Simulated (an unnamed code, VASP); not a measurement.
Two plane-wave programs on MgZr2N

```
Mg Zr N
1.0
     1.63085   -2.81861    0.00668
    -4.88466   -2.81401   -0.00561
    -0.01534    0.01041   -7.84567
Mg Zr N
2 4 2
Cartesian
  -1.6345 -2.8111 -3.9221
  -4.8923 -2.8089 -3.9286
  -3.2722 -3.7424 -6.5931
  -0.0146 -3.7446 -6.5872
  -3.2546 -1.8776 -1.2575
  0.0030 -1.8798 -1.2515
  -1.6423 -2.8059 -7.8450
  -0.0001 0.0001 0.0000
```

Change from the starting cell: cell x2, atoms moved at random (sigma 0.1 Å) and cell strained at random (1.5 %), then relaxed without symmetry.

Alike in both runs: functional PBE; k mesh 6 × 4 × 4; occupations gaussian, width 0.2 eV; no spin polarisation.

The unnamed code relaxed the structure, and its values are those at the end. VASP's run is a single point on that final structure, the one shown.

|  | VASP | unnamed code |
| --- | --- | --- |
| version | VASP 6.6.1 | unnamed code |
| potentials or method | VASP PAW PBE potentials, release 64 (Mg, Zr_sv, N), cutoff 520 eV | scalar-relativistic, plane waves, PAW |
| valence electrons in the cell | 62 | 78 |

```tsv
	VASP	unnamed code	unnamed code less VASP
gap on the k mesh at the Fermi level (eV)	none	none	-
pressure (GPa)	0.1	0.0	-0.05
rms of the force components (eV/Å)	0.017	0.005	-0.0113
```

A gap of «none» marks a metal or a gap that the smearing closes. VASP's potentials hold 62 valence electrons a cell and the unnamed code's 78, so a difference there can come from the potentials and not from the codes.

Run times:

- unnamed code: 231 s of wall time on 1 thread of an Arm Neoverse V1, started by `dft run input.yaml --threads 1 --pin off --max-ram 2560MiB --backend cpu --events-out ev --progress --plain --runs-dir out`.

Each time is that of a single run on a host shared with other jobs, which can slow it. The unnamed code's time covers its whole relaxation, of 6 steps. The unnamed code was a development build. These times show the scale of the cost.
